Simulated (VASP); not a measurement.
# Ca3H4 (Im-3m) in VASP: notebook

Runs on Ca3H4. Level: PBE. Tasks: single point, relaxation of cell and atoms.

All numbers are computed with VASP 6.6.1; they aren't measurements. Logs are shortened: lines on timing, memory, paths and dates and some standing lists are left out, and cuts for length are marked.

### 1 The cell of the first run

It takes space group Im-3m (No. 229, cubic). Conventional cell: a = 6.078 Å, b = 6.078 Å, c = 6.078 Å, α = 90.00°, β = 90.00°, γ = 90.00°. Ca (site symmetry 4/mmm) has 8 H at 2.63 Å and 4 Ca at 3.04 Å within 3.5 Å. Within 3.5 Å of H (site symmetry -3m) lie 6 Ca at 2.63 Å and 6 H at 3.04 Å.

### 2 Single point, PBE

INCAR

```
PREC = Accurate
ENCUT = 520
EDIFF = 1E-6
ISMEAR = 0
SIGMA = 0.1
LREAL = False
LASPH = True
NELM = 80
ALGO = Fast
ISIF = 2
LWAVE = False
LCHARG = False
GGA = PE
NBANDS = 26
```

KPOINTS

```
regular mesh
0
Gamma
  10 10 10
```

POSCAR

```
Ca3H4
1.0
   -3.0388243205      3.0388243205      3.0388243205
    3.0388243205     -3.0388243205      3.0388243205
    3.0388243205      3.0388243205     -3.0388243205
Ca H
3 4
Direct
    0.0000000000      0.5000000000      0.5000000000
    0.5000000000      0.0000000000      0.5000000000
    0.5000000000      0.5000000000      0.0000000000
    0.5000000000      0.5000000000      0.5000000000
    0.0000000000      0.0000000000      0.5000000000
    0.0000000000      0.5000000000      0.0000000000
    0.5000000000      0.0000000000      0.0000000000
```

Potentials or basis: VASP PAW PBE potentials, release 64 (Ca_sv, H).

On the command line:

```
$ cat potpaw_PBE.64/Ca_sv/POTCAR potpaw_PBE.64/H/POTCAR > POTCAR
$ mpirun -np 1 vasp_std > vasp.out
```

OUTCAR:

```text
PREC = Accurate
   ENCUT = 520
   EDIFF = 1E-6
   ISMEAR = 0
   LREAL = False
   LASPH = True
   NELM = 80
   ISIF = 2
   GGA = PE

 ion  position               nearest neighbor table
   1  0.000  0.500  0.500-   2 3.04   3 3.04   3 3.04   2 3.04
   2  0.500  0.000  0.500-   1 3.04   3 3.04   3 3.04   1 3.04
   3  0.500  0.500  0.000-   1 3.04   2 3.04   2 3.04   1 3.04
   4  0.500  0.500  0.500-
   5  0.000  0.000  0.500-
   6  0.000  0.500  0.000-
   7  0.500  0.000  0.000-

  LATTYP: Found a body centered cubic cell.
 ALAT       =     6.0776486410

  Lattice vectors:

 A1 = (  -3.0388243205,   3.0388243205,   3.0388243205)
 A2 = (   3.0388243205,  -3.0388243205,   3.0388243205)
 A3 = (   3.0388243205,   3.0388243205,  -3.0388243205)

Analysis of symmetry for initial positions (statically):
=====================================================================
 Subroutine PRICEL returns:
 Original cell was already a primitive cell.

 Routine SETGRP: Setting up the symmetry group for a
 body centered cubic supercell.

 Subroutine GETGRP returns: Found 48 space group operations
 (whereof 48 operations were pure point group operations)
 out of a pool of 48 trial point group operations.

The static configuration has the point symmetry O_h .

Analysis of symmetry for dynamics (positions and initial velocities):
=====================================================================
 Subroutine PRICEL returns:
 Original cell was already a primitive cell.

 Routine SETGRP: Setting up the symmetry group for a
 body centered cubic supercell.

 Subroutine GETGRP returns: Found 48 space group operations
 (whereof 48 operations were pure point group operations)
 out of a pool of 48 trial point group operations.

The dynamic configuration has the point symmetry O_h .

 Subroutine INISYM returns: Found 48 space group operations
 (whereof 48 operations are pure point group operations),
 and found     1 'primitive' translations

----------------------------------------------------------------------------------------

                                     Primitive cell

  volume of cell :     112.2475

  direct lattice vectors                    reciprocal lattice vectors
    -3.038824320  3.038824320  3.038824320     0.000000000  0.164537317  0.164537317
     3.038824320 -3.038824320  3.038824320     0.164537317  0.000000000  0.164537317
     3.038824320  3.038824320 -3.038824320     0.164537317  0.164537317  0.000000000

  length of vectors
     5.263398118  5.263398118  5.263398118     0.232690905  0.232690905  0.232690905

  position of ions in fractional coordinates (direct lattice)
     0.000000000  0.500000000  0.500000000
     0.500000000  0.000000000  0.500000000
     0.500000000  0.500000000  0.000000000
     0.500000000  0.500000000  0.500000000
     0.000000000  0.000000000  0.500000000
     0.000000000  0.500000000  0.000000000
     0.500000000  0.000000000  0.000000000

  ion indices of the primitive-cell ions
   primitive index   ion index
                 1           1
                 2           2
                 3           3
                 4           4
                 5           5
                 6           6
                 7           7

----------------------------------------------------------------------------------------

 KPOINTS: regular mesh

Automatic generation of k-mesh.
 Grid dimensions read from file:
 generate k-points for:   10   10   10

 Generating k-lattice:

  Cartesian coordinates                     Fractional coordinates (reciprocal lattice)
     0.000000000  0.016453732  0.016453732     0.100000000  0.000000000  0.000000000
     0.016453732  0.000000000  0.016453732     0.000000000  0.100000000  0.000000000
     0.016453732  0.016453732  0.000000000     0.000000000  0.000000000  0.100000000

  Length of vectors
     0.023269090  0.023269090  0.023269090

  Shift w.r.t. Gamma in fractional coordinates (k-lattice)
     0.000000000  0.000000000  0.000000000

 Subroutine IBZKPT returns following result:
 ===========================================

 Found     47 irreducible k-points:

 Following reciprocal coordinates:
            Coordinates               Weight
  0.000000  0.000000  0.000000      1.000000
  0.100000  0.000000  0.000000     12.000000
  0.200000  0.000000  0.000000     12.000000
  0.300000  0.000000  0.000000     12.000000
  0.400000  0.000000  0.000000     12.000000
  0.500000  0.000000  0.000000      6.000000
[... 16 lines left out ...]
  0.300000  0.300000  0.100000      8.000000
 -0.300000  0.300000  0.100000     24.000000
 [... further k-points ...]
   k-points           NKPTS =     47   k-points in BZ     NKDIM =     47   number of bands    NBANDS=     26
   number of dos      NEDOS =    301   number of ions     NIONS =      7
   total plane-waves  NPLWV =  64000
   dimension x,y,z NGX =    40 NGY =   40 NGZ =   40
   dimension x,y,z NGXF=    80 NGYF=   80 NGZF=   80
   ions per type =               3   4
   NGX,Y,Z   is equivalent  to a cutoff of  12.63, 12.63, 12.63 a.u.
   NGXF,Y,Z  is equivalent  to a cutoff of  25.27, 25.27, 25.27 a.u.
 SYSTEM =  unknown system
   PREC   = accura    normal or accurate (medium, high low for compatibility)
   ISTART =      0    job   : 0-new  1-cont  2-samecut
   ICHARG =      2    charge: 1-file 2-atom 10-const
   ISPIN  =      1    spin polarized calculation?
   LNONCOLLINEAR =      F non collinear calculations
   LSORBIT =      F    spin-orbit coupling
   LASPH  =      T    aspherical Exc in radial PAW
   ENCUT  =  520.0 eV  38.22 Ry    6.18 a.u.   9.79  9.79  9.79*2*pi/ulx,y,z
   NELM   =     80;   NELMIN=  2; NELMDL= -5     # of ELM steps
   EDIFF  = 0.1E-05   stopping-criterion for ELM
   LREAL  =      F    real-space projection
   EDIFFG = 0.1E-04   stopping-criterion for IOM
   NSW    =      0    number of steps for IOM
   IBRION =     -1    ionic relax: 0-MD 1-quasi-New 2-CG
   NFREE  =      0    steps in history (QN), initial steepest desc. (CG)
   ISIF   =      2    stress and relaxation
   ISYM   =      2    0-nonsym 1-usesym 2-fastsym
   POTIM  = 0.5000    time-step for ionic-motion
   TEBEG  =    0.0;   TEEND  =   0.0 temperature during run
   PSTRESS=    0.0 pullay stress
   NELECT =      34.0000    total number of electrons
   NUPDOWN=      -1.0000    fix difference up-down
   EMIN   =  10.00;   EMAX   =-10.00  energy-range for DOS
   EFERMI =   0.00;   METHOD = LEGACY
   ISMEAR =     0;   SIGMA  =   0.10  broadening in eV -4-tet -1-fermi 0-gaus
   EFERMI_NEDOS =   21; number of points for ismear=-14 and -15
   IALGO  =     68    algorithm
   IMIX   =      4    mixing-type and parameters
     AMIX     =   0.40;   BMIX     =  1.00
     AMIX_MAG =   1.60;   BMIX_MAG =  1.00
  volume/ion in A,a.u.               =      16.04       108.21
  Fermi-wavevector in a.u.,A,eV,Ry     =   1.099450  2.077660 16.446595  1.208791
  Thomas-Fermi vector in A             =   2.235845
   LORBIT       =      0    0 simple, 1 ext, 2 COOP (PROOUT), +10 PAW based schemes
   GGA     = PE    functional components
   LHFCALC =     F    Hartree Fock is set to
   AEXX    =    0.0000 exact exchange contribution
   IVDW    =     0    specifies the selected vdW correction
   LEPSILON=     F    determine dielectric tensor
   LRPA    =     F    only Hartree local field effects (RPA)
 non-spin polarized calculation
 RMM-DIIS sequential band-by-band and
 Gauss-broadening in eV      SIGMA  =   0.10
  energy-cutoff  :      520.00
  volume of cell :      112.25
 maximum number of plane-waves:      3044
   NGX = 19   NGY = 19   NGZ = 19

 number of electron      33.9999987 magnetization

 Free energy of the ion-electron system (eV)
  ---------------------------------------------------
  ext. energy  EPLUGINS =         0.00000000
  ---------------------------------------------------
  free energy    TOTEN  =       -19.42905806 eV

  energy without entropy =      -19.40947623  energy(sigma->0) =      -19.41926714

 E-fermi :   3.3494     XC(G=0):  -8.5611

 val. band max:        3.3092293755   @ k =  -0.2000   0.2000   0.2000
 cond. band min:       3.3587080274   @ k =   0.4000   0.0000   0.0000
 fundamental gap:      0.0494786519
 Fermi energy:         3.3493893927

 k-point     1 :       0.0000    0.0000    0.0000
  band No.  band energies     occupation
      1     -38.9334      2.00000
      2     -38.7847      2.00000
      3     -38.7847      2.00000
      4     -20.3049      2.00000
      5     -20.3049      2.00000
      6     -20.3049      2.00000
[... 18 lines left out ...]
     25       6.8345      0.00000
     26       6.9077      0.00000

 k-point     2 :       0.1000    0.0000    0.0000
  band No.  band energies     occupation
      1     -38.9301      2.00000
      2     -38.7880      2.00000
      3     -38.7849      2.00000
      4     -20.3056      2.00000
      5     -20.2889      2.00000
      6     -20.2872      2.00000
[... 18 lines left out ...]
     25       6.5185      0.00000
     26       7.2059      0.00000

 k-point     3 :       0.2000    0.0000    0.0000
  band No.  band energies     occupation
      1     -38.9207      2.00000
      2     -38.7972      2.00000
      3     -38.7852      2.00000
      4     -20.3075      2.00000
      5     -20.2423      2.00000
      6     -20.2359      2.00000
[... 572 lines left out ...]
 k-point    23 :       0.3000    0.3000    0.1000
  band No.  band energies     occupation
      1     -38.8495      2.00000
      2     -38.8495      2.00000
      3     -38.8052      2.00000
      4     -20.0803      2.00000
      5     -20.0609      2.00000
      6     -20.0609      2.00000
[... 18 lines left out ...]
     25       5.9837      0.00000
     26       6.4816      0.00000

 k-point    24 :      -0.3000    0.3000    0.1000
  band No.  band energies     occupation
      1     -38.9054      2.00000
      2     -38.8190      2.00000
      3     -38.7790      2.00000
      4     -20.3115      2.00000
      5     -20.2447      2.00000
      6     -20.0596      2.00000
[... 18 lines left out ...]
     25       6.1675      0.00000
     26       6.7620      0.00000

 [... further k-points ...]

------------------------ aborting loop because EDIFF is reached ----------------------------------------

  FORCE on cell =-STRESS in cart. coord.  units (eV):
  Direction    XX          YY          ZZ          XY          YZ          ZX
  --------------------------------------------------------------------------------------
  -------------------------------------------------------------------------------------
  Total        0.0283333      0.0283333      0.0283333     -0.0000000     -0.0000000     -0.0000000
  in kB        0.4044183      0.4044183      0.4044183     -0.0000000     -0.0000000     -0.0000000
  external PRESSURE =       0.4044183 kB  Pullay stress =       0.0000000 kB

 VOLUME and BASIS-vectors are now :
 -----------------------------------------------------------------------------
  energy-cutoff  :      520.00
  volume of cell :      112.25
      direct lattice vectors                 reciprocal lattice vectors
    -3.038824320  3.038824320  3.038824320     0.000000000  0.164537317  0.164537317
     3.038824320 -3.038824320  3.038824320     0.164537317  0.000000000  0.164537317
     3.038824320  3.038824320 -3.038824320     0.164537317  0.164537317  0.000000000

 POSITION                                       TOTAL-FORCE (eV/Angst)
 -----------------------------------------------------------------------------------
      3.03882      0.00000      0.00000        -0.000000     -0.000000     -0.000000
      0.00000      3.03882      0.00000        -0.000000      0.000000      0.000000
      0.00000      0.00000      3.03882         0.000000      0.000000     -0.000000
      1.51941      1.51941      1.51941         0.000000     -0.000000      0.000000
      1.51941      1.51941     -1.51941         0.000000     -0.000000      0.000000
      1.51941     -1.51941      1.51941         0.000000     -0.000000      0.000000
     -1.51941      1.51941      1.51941         0.000000     -0.000000      0.000000
 -----------------------------------------------------------------------------------
    total drift:                               -0.000000     -0.000000      0.000000

  FREE ENERGIE OF THE ION-ELECTRON SYSTEM (eV)
  ---------------------------------------------------
  free  energy   TOTEN  =       -19.4290580629 eV

  energy  without entropy=      -19.4094762255  energy(sigma->0) =      -19.41926714
```

It took 5.2 min on 1 thread of Oxide Virtual Turin-like, shared host; peak memory 0.27 GiB.

What came out:

* Free energy: -19.4291 eV
* Pressure: 0.0 GPa
* Band gap on the k mesh: zero (bands 17 and 18 overlap by 2.51 eV)

### 3 Relaxation of cell and atoms, PBE

This run uses another cell than the first one, of 15.61 Å³/atom.

INCAR

```
  PREC = Accurate
  ENCUT = 600
  EDIFF = 1E-7
  ISMEAR = 0
  SIGMA = 0.1
  LREAL = False
  LASPH = True
  NELM = 100
  ALGO = Fast
  ISIF = 3
  LWAVE = False
  LCHARG = False
  GGA = PE
  IBRION = 2
  NSW = 100
  EDIFFG = -0.01
```

KPOINTS is that of step 2.

POSCAR, as its differences from that of step 2:

```diff
@@ -2,5 +2,5 @@
 1.0
-   -3.0388243205      3.0388243205      3.0388243205
-    3.0388243205     -3.0388243205      3.0388243205
-    3.0388243205      3.0388243205     -3.0388243205
+   -3.0119749960      3.0119749960      3.0119749960
+    3.0119749960     -3.0119749960      3.0119749960
+    3.0119749960      3.0119749960     -3.0119749960
 Ca H
```

Potentials or basis: VASP PAW PBE potentials, release 64 (Ca_sv, H).

On the command line:

```
$ cat potpaw_PBE.64/Ca_sv/POTCAR potpaw_PBE.64/H/POTCAR > POTCAR
$ mpirun -np 1 vasp_std > vasp.out
```

Run time: 20 min. Hardware: 1 thread of Oxide Virtual Turin-like, shared host; peak memory 0.31 GiB.

It converged, with:

| Item | Value |
| --- | --- |
| Free energy | -19.4299 eV |
| Relaxed volume | 16.08 Å³/atom |
| Relaxed cell | a = 5.269 Å, b = 5.269 Å, c = 5.269 Å, α = 109.47°, β = 109.47°, γ = 109.47° |
| Space group after relaxing (to 0.1 Å) | Im-3m (No. 229) |
| Energy gained by relaxing | 1.3 meV/atom |
| Ionic steps | 4 |
| Pressure after relaxing | 0.0 GPa |
| Band gap on the k mesh | zero (bands 17 and 18 overlap by 2.51 eV) |

Step by step:
```csv
step,energy change (eV),largest force (eV/Å),pressure (GPa),volume (Å³)
1,0.0000,0.0000,0.89,109.30
2,-0.0060,0.0000,0.50,110.67
3,-0.0089,0.0000,0.10,112.20
4,-0.0090,0.0000,0.01,112.59
```

Final structure:
```yaml
crystal:
  lattice:
    - [-3.04189, 3.04189, 3.04189]
    - [3.04189, -3.04189, 3.04189]
    - [3.04189, 3.04189, -3.04189]
  atoms:
    - { symbol: Ca, position: [0.00000, 0.50000, 0.50000] }
    - { symbol: Ca, position: [0.50000, 0.00000, 0.50000] }
    - { symbol: Ca, position: [0.50000, 0.50000, 0.00000] }
    - { symbol: H, position: [0.50000, 0.50000, 0.50000] }
    - { symbol: H, position: [0.00000, 0.00000, 0.50000] }
    - { symbol: H, position: [0.00000, 0.50000, 0.00000] }
    - { symbol: H, position: [0.50000, 0.00000, 0.00000] }
```

Levels at points of the mesh, in eV from the Fermi level:
```
           k point  band 12  band 13  band 14  band 15  band 16  band 17  band 18  band 19  band 20  band 21
(0.00, 0.00, 0.00)   -22.91    -7.26    -4.58    -4.58    -4.58     0.12     0.12     0.87     3.07     3.07
(0.50, 0.00, 0.00)   -22.92    -5.72    -5.44    -4.44    -4.02     0.03     0.51     0.77     0.83     1.50
(0.50, 0.50, 0.50)   -22.92    -4.74    -4.74    -4.74    -2.20    -1.54    -1.54    -1.05     0.07     0.07
```

The gap in the log of VASP goes by the Fermi energy; the results here count the filled bands.